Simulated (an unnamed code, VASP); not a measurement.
Rb in VASP and in the unnamed code

```
Rb
1.0
     5.67180    0.00000    0.00000
     0.00000    5.67180    0.00000
     0.00000    0.00000    5.67180
Rb
2
Direct
  0.00000 0.00000 0.00000
  0.50000 0.50000 0.50000
```

Alike in both runs: task single point; functional PBE; k mesh 5 × 5 × 5; occupations fermi-dirac, width 0.0816 eV; no spin polarisation.

```csv
,VASP,unnamed code
version,VASP 6.6.1,unnamed code
potentials or method,"VASP PAW PBE potentials, release 64 (Rb_sv)","PAW with the unnamed code's default frozen-core files, scalar-relativistic"
plane-wave cutoff (eV),500,420
valence electrons in the cell,18,18
```

|  | VASP | unnamed code | unnamed code less VASP |
| --- | --- | --- | --- |
| pressure (GPa) | 0.0 | 0.0 | 0.00 |

Time and hardware:

- unnamed code: 4.8 s of wall time on 1 thread of an AMD EPYC 7R43 (Zen 3), started by `dft run input.yaml --threads 1 --pin off --max-ram 2560MiB --backend cpu --events-out ev --progress --plain --runs-dir out`.

Each run was timed once on a host shared with other jobs, which can slow it. A run may also have computed things that aren't shown. The unnamed code was a development build.
